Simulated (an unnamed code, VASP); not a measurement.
**One calculation of GaN, two programs**

```
Ga N
1.0
     3.18078    0.00000    0.00000
     0.00000    4.49830    0.00000
     0.00000    0.00000   26.72310
Ga N
9 9
Direct
  0.00000 0.04388 0.26983
  0.50000 0.49668 0.31964
  0.00000 0.99547 0.38147
  0.50000 0.49375 0.44031
  0.00000 0.99473 0.50000
  0.50000 0.49375 0.55969
  0.00000 0.99547 0.61853
  0.50000 0.49668 0.68036
  0.00000 0.04388 0.73017
  0.50000 0.24403 0.26079
  0.00000 0.74167 0.32106
  0.50000 0.24579 0.38077
  0.00000 0.74404 0.44053
  0.50000 0.24462 0.50000
  0.00000 0.74404 0.55947
  0.50000 0.24579 0.61924
  0.00000 0.74167 0.67894
  0.50000 0.24403 0.73921
```

Alike in both runs: functional PBEsol; k mesh 8 × 6 × 1; occupations gaussian, width 0.03 eV; no spin polarisation.

The unnamed code relaxed the structure, and its values are those at the end. VASP's run is a single point on that final structure, the one shown.

|  | VASP | unnamed code |
| --- | --- | --- |
| version | VASP 6.6.1 | unnamed code |
| potentials or method | VASP PAW PBE potentials, release 64 (Ga_d, N), cutoff 520 eV | scalar-relativistic, plane waves, PAW |
| valence electrons in the cell | 162 | 162 |

```tsv
	VASP	unnamed code	unnamed code less VASP
gap on the k mesh at the Fermi level (eV)	1.56	1.56	-0.004
least direct gap on the mesh (eV)	1.56	1.56	-0.004
rms of the force components (eV/Å)	0.009	0.003	-0.0061
```

VASP's potentials were made for PBE, not for PBEsol, and the unnamed code warns of the same on its side.

Cost of the runs:

- unnamed code: 40 s of wall time on 4 threads of an Intel Xeon Platinum 8488C (Sapphire Rapids), started by `dft run input.yaml --threads 4 --pin off --max-ram 10240MiB --backend cpu --events-out ev --progress --plain --runs-dir out`.

Each time is that of a single run on a shared host, so it is rough. The unnamed code's time covers its whole relaxation, of 2 steps. The unnamed code was a development build. These times show the scale of the cost.
